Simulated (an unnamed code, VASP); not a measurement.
## Two plane-wave programs on ZnS

```
Zn S
1.0
     0.00000    2.64835    2.64835
     2.64835    0.00000    2.64835
     2.64835    2.64835    0.00000
Zn S
1 1
Direct
  0.00000 0.00000 0.00000
  0.25000 0.25000 0.25000
```

Alike in both runs: functional LDA; k mesh 10 × 10 × 10; occupations gaussian, width 0.02 eV; no spin polarisation.

The unnamed code relaxed the structure, and its values are those at the end. VASP's run is a single point on that final structure, the one shown.

|  | VASP | unnamed code |
| --- | --- | --- |
| version | VASP 6.6.1 | unnamed code |
| potentials or method | VASP PAW LDA potentials, release 64 (Zn, S), cutoff 500 eV | scalar-relativistic, plane waves, PAW |
| valence electrons in the cell | 18 | 18 |

```tsv
	VASP	unnamed code	unnamed code less VASP
gap on the k mesh at the Fermi level (eV)	2.16	2.12	-0.041
least direct gap on the mesh (eV)	2.16	2.12	-0.041
pressure (GPa)	0.2	0.0	-0.23
```

LDA's correlation is that of Perdew and Zunger in VASP and of Perdew and Wang (1992) in the unnamed code.

How long it took:

|  | unnamed code | VASP |
| --- | --- | --- |
| wall time | 3.2 s | not given |
| run on | 4 threads | 1 core |
| processor | Intel Xeon 6975P-C (Granite Rapids) | AMD EPYC 7R43 (Zen 3) |
| launch command | `dft run input.yaml --threads 4 --pin off --max-ram 10240MiB --backend cpu --events-out ev --progress --plain --runs-dir out` | `mpirun -np 1 vasp_std > vasp.out` |

Each run was timed once on a host shared with other jobs, which can slow it. The unnamed code's time covers its whole relaxation, of 5 steps. The unnamed code was a development build.
